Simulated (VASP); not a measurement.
# BAs (F-43m) in VASP: phonons with r2SCAN

Aim: the phonons of BAs with r2SCAN.

All numbers are computed with VASP 6.6.1; they aren't measurements. Logs are shortened: lines on timing, memory, paths and dates and some standing lists are left out, and cuts for length are marked.

**1. The cell of the first run**

Symmetry: F-43m, No. 216, cubic system. Conventional cell: a = 4.777 Å, b = 4.777 Å, c = 4.777 Å, α = 90.00°, β = 90.00°, γ = 90.00°. Within 2.7 Å of B (site symmetry -43m) lie 4 As at 2.07 Å. Within 2.7 Å of As (site symmetry -43m) lie 4 B at 2.07 Å.

**2. Phonons, r2SCAN**

INCAR reads:

```
PREC = Accurate
ENCUT = 520
EDIFF = 1E-8
ISMEAR = 0
SIGMA = 0.05
LREAL = F
LASPH = T
NELM = 80
ALGO = Normal
ISIF = 2
LWAVE = F
LCHARG = F
METAGGA = R2SCAN
LMIXTAU = T
NBANDS = 11
IBRION = 6
NFREE = 2
POTIM = 0.015
NSW = 1
```

KPOINTS reads:

```
Automatic mesh
0
Gamma
  10 10 10
```

POSCAR reads:

```
BAs
1.0
    0.0000000000      2.3885000000      2.3885000000
    2.3885000000      0.0000000000      2.3885000000
    2.3885000000      2.3885000000      0.0000000000
B As
1 1
Direct
    0.0000000000      0.0000000000      0.0000000000
    0.7500000000      0.7500000000      0.7500000000
```

Potentials or basis: VASP PAW PBE potentials, release 64 (B, As).

The run is started by

```
> cat potpaw_PBE.64/B/POTCAR potpaw_PBE.64/As/POTCAR > POTCAR
> mpirun -np 1 vasp_std > vasp.out
```

OUTCAR:

```text
PREC = Accurate
   ENCUT = 520
   EDIFF = 1E-8
   ISMEAR = 0
   LREAL = F
   LASPH = T
   NELM = 80
   ISIF = 2
   METAGGA = R2SCAN
   IBRION = 6
   NFREE = 2
   POTIM = 0.015
   NSW = 1

 ion  position               nearest neighbor table
   1  0.000  0.000  0.000-   2 2.07   2 2.07   2 2.07   2 2.07
   2  0.750  0.750  0.750-   1 2.07   1 2.07   1 2.07   1 2.07

  LATTYP: Found a face centered cubic cell.
 ALAT       =     4.7770000000

  Lattice vectors:

 A1 = (   0.0000000000,   2.3885000000,   2.3885000000)
 A2 = (   2.3885000000,   0.0000000000,   2.3885000000)
 A3 = (   2.3885000000,   2.3885000000,   0.0000000000)

Analysis of symmetry for initial positions (statically):
=====================================================================
 Subroutine PRICEL returns:
 Original cell was already a primitive cell.

 Routine SETGRP: Setting up the symmetry group for a
 face centered cubic supercell.

 Subroutine GETGRP returns: Found 24 space group operations
 (whereof 24 operations were pure point group operations)
 out of a pool of 48 trial point group operations.

The static configuration has the point symmetry T_d .

Analysis of symmetry for dynamics (positions and initial velocities):
=====================================================================
 Subroutine PRICEL returns:
 Original cell was already a primitive cell.

 Routine SETGRP: Setting up the symmetry group for a
 face centered cubic supercell.

 Subroutine GETGRP returns: Found 24 space group operations
 (whereof 24 operations were pure point group operations)
 out of a pool of 48 trial point group operations.

The dynamic configuration has the point symmetry T_d .

 Subroutine INISYM returns: Found 24 space group operations
 (whereof 24 operations are pure point group operations),
 and found     1 'primitive' translations

----------------------------------------------------------------------------------------

                                     Primitive cell

  volume of cell :      27.2525

  direct lattice vectors                    reciprocal lattice vectors
     0.000000000  2.388500000  2.388500000    -0.209336404  0.209336404  0.209336404
     2.388500000  0.000000000  2.388500000     0.209336404 -0.209336404  0.209336404
     2.388500000  2.388500000  0.000000000     0.209336404  0.209336404 -0.209336404

  length of vectors
     3.377849094  3.377849094  3.377849094     0.362581287  0.362581287  0.362581287

  position of ions in fractional coordinates (direct lattice)
     0.000000000  0.000000000  0.000000000
     0.750000000  0.750000000  0.750000000

  ion indices of the primitive-cell ions
   primitive index   ion index
                 1           1
                 2           2

----------------------------------------------------------------------------------------

 KPOINTS: Automatic mesh

Automatic generation of k-mesh.
 Grid dimensions read from file:
 generate k-points for:   10   10   10

 Generating k-lattice:

  Cartesian coordinates                     Fractional coordinates (reciprocal lattice)
    -0.020933640  0.020933640  0.020933640     0.100000000  0.000000000  0.000000000
     0.020933640 -0.020933640  0.020933640     0.000000000  0.100000000  0.000000000
     0.020933640  0.020933640 -0.020933640     0.000000000  0.000000000  0.100000000

  Length of vectors
     0.036258129  0.036258129  0.036258129

  Shift w.r.t. Gamma in fractional coordinates (k-lattice)
     0.000000000  0.000000000  0.000000000

 Subroutine IBZKPT returns following result:
 ===========================================

 Found     47 irreducible k-points:

 Following reciprocal coordinates:
            Coordinates               Weight
  0.000000  0.000000  0.000000      1.000000
  0.100000  0.000000  0.000000      8.000000
  0.200000  0.000000  0.000000      8.000000
  0.300000  0.000000  0.000000      8.000000
  0.400000  0.000000  0.000000      8.000000
  0.500000  0.000000  0.000000      4.000000
[... 16 lines left out ...]
  0.300000  0.300000  0.000000      6.000000
  0.400000  0.300000  0.000000     24.000000
 [... further k-points ...]
   k-points           NKPTS =     47   k-points in BZ     NKDIM =     47   number of bands    NBANDS=     11
   number of dos      NEDOS =    301   number of ions     NIONS =      2
   total plane-waves  NPLWV =  21952
   dimension x,y,z NGX =    28 NGY =   28 NGZ =   28
   dimension x,y,z NGXF=    56 NGYF=   56 NGZF=   56
   ions per type =               1   1
   NGX,Y,Z   is equivalent  to a cutoff of  13.78, 13.78, 13.78 a.u.
   NGXF,Y,Z  is equivalent  to a cutoff of  27.56, 27.56, 27.56 a.u.
 SYSTEM =  unknown system
   PREC   = accura    normal or accurate (medium, high low for compatibility)
   ISTART =      0    job   : 0-new  1-cont  2-samecut
   ICHARG =      2    charge: 1-file 2-atom 10-const
   ISPIN  =      1    spin polarized calculation?
   LNONCOLLINEAR =      F non collinear calculations
   LSORBIT =      F    spin-orbit coupling
   LASPH  =      T    aspherical Exc in radial PAW
   ENCUT  =  520.0 eV  38.22 Ry    6.18 a.u.   6.28  6.28  6.28*2*pi/ulx,y,z
   NELM   =     80;   NELMIN=  2; NELMDL= -5     # of ELM steps
   EDIFF  = 0.1E-07   stopping-criterion for ELM
   LREAL  =      F    real-space projection
   EDIFFG = 0.1E-06   stopping-criterion for IOM
   NSW    =     61    number of steps for IOM
   IBRION =      6    ionic relax: 0-MD 1-quasi-New 2-CG
   NFREE  =      2    steps in history (QN), initial steepest desc. (CG)
   ISIF   =      2    stress and relaxation
   ISYM   =      2    0-nonsym 1-usesym 2-fastsym
   POTIM  = 0.0150    time-step for ionic-motion
   TEBEG  =    0.0;   TEEND  =   0.0 temperature during run
   PSTRESS=    0.0 pullay stress
   NELECT =       8.0000    total number of electrons
   NUPDOWN=      -1.0000    fix difference up-down
   EMIN   =  10.00;   EMAX   =-10.00  energy-range for DOS
   EFERMI =   0.00;   METHOD = LEGACY
   ISMEAR =     0;   SIGMA  =   0.05  broadening in eV -4-tet -1-fermi 0-gaus
   EFERMI_NEDOS =   21; number of points for ismear=-14 and -15
   IALGO  =     38    algorithm
   IMIX   =      4    mixing-type and parameters
     AMIX     =   0.40;   BMIX     =  1.00
     AMIX_MAG =   1.60;   BMIX_MAG =  1.00
  volume/ion in A,a.u.               =      13.63        91.95
  Fermi-wavevector in a.u.,A,eV,Ry     =   1.088018  2.056057 16.106360  1.183784
  Thomas-Fermi vector in A             =   2.224191
   LORBIT       =      0    0 simple, 1 ext, 2 COOP (PROOUT), +10 PAW based schemes
   METAGGA = R2SCAN    functional components
   LHFCALC =     F    Hartree Fock is set to
   AEXX    =    0.0000 exact exchange contribution
   IVDW    =     0    specifies the selected vdW correction
   LEPSILON=     F    determine dielectric tensor
   LRPA    =     F    only Hartree local field effects (RPA)
 finite differences with symmetry
 non-spin polarized calculation
 Gauss-broadening in eV      SIGMA  =   0.05
  energy-cutoff  :      520.00
  volume of cell :       27.25
 maximum number of plane-waves:       754
 NGX is ok and might be reduce to    28

--------------------------------------- Ionic step        1  -------------------------------------------

 number of electron       8.0000000 magnetization

 Free energy of the ion-electron system (eV)
  ---------------------------------------------------
  ext. energy  EPLUGINS =         0.00000000
  ---------------------------------------------------
  free energy    TOTEN  =       -22.25566546 eV

  energy without entropy =      -22.25566546  energy(sigma->0) =      -22.25566546

------------------------ aborting loop because EDIFF is reached ----------------------------------------

  FORCE on cell =-STRESS in cart. coord.  units (eV):
  Direction    XX          YY          ZZ          XY          YZ          ZX
  --------------------------------------------------------------------------------------
  -------------------------------------------------------------------------------------
  Total        0.1472675      0.1472675      0.1472675     -0.0000000      0.0000000      0.0000000
  in kB        8.6578814      8.6578814      8.6578814     -0.0000000      0.0000000      0.0000000
  external PRESSURE =       8.6578814 kB  Pullay stress =       0.0000000 kB
[... 129 lines left out ...]
  energy  without entropy=      -22.2537299558  energy(sigma->0) =      -22.25372996

--------------------------------------- Ionic step        5  -------------------------------------------

 number of electron       8.0000000 magnetization

 Free energy of the ion-electron system (eV)
  ---------------------------------------------------
  ext. energy  EPLUGINS =         0.00000000
  ---------------------------------------------------
  free energy    TOTEN  =       -22.25372993 eV

  energy without entropy =      -22.25372993  energy(sigma->0) =      -22.25372993

 E-fermi :   6.3838     XC(G=0): -11.1333

 val. band max:        6.1361809002   @ k =   0.0000   0.0000   0.0000
 cond. band min:       7.3916813512   @ k =   0.0000   0.4000   0.4000
 fundamental gap:      1.2555004510
 Fermi energy:         6.3837571798

 k-point     1 :       0.0000    0.0000    0.0000
  band No.  band energies     occupation
      1     -10.1348      2.00000
      2       5.9113      2.00000
      3       6.0249      2.00000
      4       6.1362      2.00000
      5       9.3835      0.00000
      6       9.4679      0.00000
      7       9.5552      0.00000
      8      11.1758      0.00000
      9      16.4021      0.00000
     10      19.4642      0.00000
     11      19.4647      0.00000
[... 309 lines left out ...]
 k-point    24 :       0.4000    0.3000    0.0000
  band No.  band energies     occupation
      1      -7.3497      2.00000
      2      -0.7827      2.00000
      3       1.8103      2.00000
      4       2.3421      2.00000
      5       7.9340      0.00000
      6       9.7347      0.00000
      7      15.4280      0.00000
      8      15.6451      0.00000
      9      18.9964      0.00000
     10      22.6473      0.00000
     11      22.7998      0.00000

 [... further k-points ...]

------------------------ aborting loop because EDIFF is reached ----------------------------------------

  FORCE on cell =-STRESS in cart. coord.  units (eV):
  Direction    XX          YY          ZZ          XY          YZ          ZX
  --------------------------------------------------------------------------------------
  -------------------------------------------------------------------------------------
  Total        0.1476057      0.1510560      0.1510560      0.0000000     -0.1043330      0.0000000
  in kB        8.6777659      8.8806114      8.8806114      0.0000000     -6.1337539      0.0000000
  external PRESSURE =       8.8129962 kB  Pullay stress =       0.0000000 kB
[... 17 lines left out ...]
  FREE ENERGIE OF THE ION-ELECTRON SYSTEM (eV)
  ---------------------------------------------------
  free  energy   TOTEN  =       -22.2537299286 eV

  energy  without entropy=      -22.2537299286  energy(sigma->0) =      -22.25372993

 INTERNAL STRAIN TENSORS FROM DISPLACED ATOMS
 ============================================

 INTERNAL STRAIN TENSOR FOR ION    1 for displacements in x,y,z  (eV/Angst):
          X           Y           Z          XY          YZ          ZX
  --------------------------------------------------------------------------------
  x     0.00000     0.00000     0.00000     0.00000    -6.94753     0.00000
  y     0.00000     0.00000     0.00000     0.00000     0.00000    -6.94753
  z     0.00000     0.00000     0.00000    -6.94753     0.00000     0.00000

 INTERNAL STRAIN TENSOR FOR ION    2 for displacements in x,y,z  (eV/Angst):
          X           Y           Z          XY          YZ          ZX
  --------------------------------------------------------------------------------
  x    -0.00000     0.00000     0.00000     0.00000     6.95089     0.00000
  y     0.00000     0.00000     0.00000     0.00000     0.00000     6.95089
  z     0.00000     0.00000    -0.00000     6.95089     0.00000     0.00000

 Eigenvectors and eigenvalues of the dynamical matrix
 ----------------------------------------------------

   1 f  =   21.096835 THz   132.555326 2PiTHz  703.714682 cm-1    87.249461 meV
             X         Y         Z           dx          dy          dz
      0.000000  0.000000  0.000000     0.934827    0.000000    0.000000
      3.582750  3.582750  3.582750    -0.355103    0.000000    0.000000

   2 f  =   21.096835 THz   132.555326 2PiTHz  703.714682 cm-1    87.249461 meV
             X         Y         Z           dx          dy          dz
      0.000000  0.000000  0.000000    -0.000000    0.000000   -0.934827
      3.582750  3.582750  3.582750    -0.000000    0.000000    0.355103
[... 11 lines left out ...]
   5 f/i=    0.000077 THz     0.000482 2PiTHz    0.002559 cm-1     0.000317 meV
             X         Y         Z           dx          dy          dz
      0.000000  0.000000  0.000000    -0.088445   -0.339710    0.053600
      3.582750  3.582750  3.582750    -0.232837   -0.894303    0.141105

   6 f/i=    0.000077 THz     0.000482 2PiTHz    0.002559 cm-1     0.000317 meV
             X         Y         Z           dx          dy          dz
      0.000000  0.000000  0.000000     0.314639   -0.102272   -0.129000
      3.582750  3.582750  3.582750     0.828303   -0.269236   -0.339599

 ELASTIC MODULI CONTR FROM IONIC RELAXATION (kBar)
 Direction    XX          YY          ZZ          XY          YZ          ZX
 --------------------------------------------------------------------------------
 XX          -0.0000      0.0000      0.0000      0.0000      0.0000      0.0000
 YY           0.0000     -0.0000      0.0000      0.0000      0.0000     -0.0000
 ZZ           0.0000      0.0000     -0.0000      0.0000      0.0000      0.0000
 XY           0.0000      0.0000      0.0000   -165.0132      0.0000      0.0000
 YZ           0.0000      0.0000      0.0000      0.0000   -165.0132      0.0000
 ZX           0.0000     -0.0000      0.0000      0.0000      0.0000   -165.0132
 --------------------------------------------------------------------------------
```

It took 13 min on 1 thread of Intel Xeon Platinum 8259CL at 2.50GHz (Skylake/Cascade Lake), shared host; peak memory 0.24 GiB.

Results:

- Highest phonon frequency at Γ, LO-TO splitting left out: 704 cm⁻¹

Phonon frequencies in cm⁻¹ (negative: imaginary):
```csv
q point,frequencies
"(0.000, 0.000, 0.000)",0 0 0 704 704 704
```

Caveat: the PAW data sets were made with another functional, which shifts forces and pressure a little.
